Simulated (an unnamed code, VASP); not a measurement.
## AlOs: VASP beside the unnamed code

```
Al Os
1.0
     2.99791    0.00000    0.00000
     0.00000    2.99791    0.00000
     0.00000    0.00000    2.99791
Al Os
1 1
Direct
  0.02500 0.02500 0.02500
  0.47500 0.47500 0.47500
```

Change from the starting cell: shortest bond scaled by 1.1, PAW files.

Alike in both runs: task single point; functional LDA; k mesh 10 × 10 × 10; occupations fermi-dirac, width 0.05 eV; no spin polarisation.

|  | VASP | unnamed code |
| --- | --- | --- |
| version | VASP 6.6.1 | unnamed code |
| potentials or method | VASP PAW LDA potentials, release 64 (Al, Os) | PAW with the unnamed code's default frozen-core files, scalar-relativistic |
| plane-wave cutoff (eV) | 520 | 420 |
| valence electrons in the cell | 11 | 19 |

|  | VASP | unnamed code | unnamed code less VASP |
| --- | --- | --- | --- |
| pressure (GPa) | 0.9 | 0.1 | -0.80 |
| traceless stress, the component that is largest in VASP (GPa) | 4.55 | 4.56 | +0.008 |
| rms of the force components (eV/Å) | 1.497 | 1.487 | -0.0099 |

LDA's correlation is that of Perdew and Zunger in VASP and of Perdew and Wang (1992) in the unnamed code. Atom by atom the forces differ by 0.010 eV/Å (rms over components). VASP's potentials hold 11 valence electrons a cell and the unnamed code's 19, so a difference there can come from the potentials and not from the codes.

Neither program's run includes spin-orbit coupling.

How long it took:

|  | VASP | unnamed code |
| --- | --- | --- |
| wall time | not given | 5.8 s |
| run on | 1 core | 1 thread |
| processor | Intel Xeon 6975P-C (Granite Rapids) | Arm Neoverse V1 |
| launch command | `mpirun -np 1 vasp_std > vasp.out` | `dft run input.yaml --threads 1 --pin off --max-ram 2048MiB --backend cpu --events-out ev --progress --plain --runs-dir out` |

Each run was timed once on a host shared with other jobs, which can slow it. A time includes anything else that the run computed. The unnamed code was a development build. These times show the scale of the cost.
